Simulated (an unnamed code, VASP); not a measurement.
**Si4O7 in VASP and in the unnamed code**

```
Si O
1.0
     5.02807    0.00000    0.00000
     0.00000    5.02807    0.00000
     0.00000    0.00000    7.00887
Si O
4 7
Direct
  0.29807 0.29807 0.00000
  0.20193 0.79807 0.25000
  0.70193 0.70193 0.50000
  0.79807 0.20193 0.75000
  0.39805 0.73956 0.42838
  0.76044 0.89805 0.67838
  0.60195 0.26044 0.92838
  0.73956 0.39805 0.57162
  0.89805 0.76044 0.32162
  0.25147 0.07619 0.11749
  0.10195 0.23956 0.82162
```

Change from the starting cell: O vacancy; atom 10 moved 1.000 of the way to it and -0.450 Å across, host rigid.

Alike in both runs: task single point; functional PBEsol; k mesh 4 × 4 × 4; occupations gaussian, width 0.05 eV; no spin polarisation.

|  | VASP | unnamed code |
| --- | --- | --- |
| version | VASP 6.6.1 | unnamed code |
| potentials or method | VASP PAW PBE potentials, release 64 (Si, O) | scalar-relativistic, plane waves, PAW |
| plane-wave cutoff (eV) | 520 | 420 |
| valence electrons in the cell | 58 | 58 |

|  | VASP | unnamed code | unnamed code less VASP |
| --- | --- | --- | --- |
| gap on the k mesh at the Fermi level (eV) | 2.74 | 2.73 | -0.003 |
| least direct gap on the mesh (eV) | 2.80 | 2.79 | -0.002 |
| pressure (GPa) | 4.4 | 4.1 | -0.31 |
| traceless stress, the component that is largest in VASP (GPa) | -9.61 | -9.57 | +0.040 |
| rms of the force components (eV/Å) | 3.563 | 3.552 | -0.0118 |

VASP's potentials were made for PBE, not for PBEsol, and the unnamed code warns of the same on its side. Atom by atom the forces differ by 0.029 eV/Å (rms over components).

Run times:

|  | VASP | unnamed code |
| --- | --- | --- |
| wall time | not given | 12 s |
| run on | 1 core | 4 threads |
| processor | virtual AMD Turin | Arm Neoverse V1 |
| launch command | `mpirun -np 1 vasp_std > vasp.out` | `dft run input.yaml --threads 4 --pin off --max-ram 8192MiB --backend cpu --events-out ev --progress --plain --runs-dir out` |

Each time is that of a single run on a host shared with other jobs, which can slow it. A run may also have computed things that aren't shown. The unnamed code was a development build. These times show the scale of the cost.
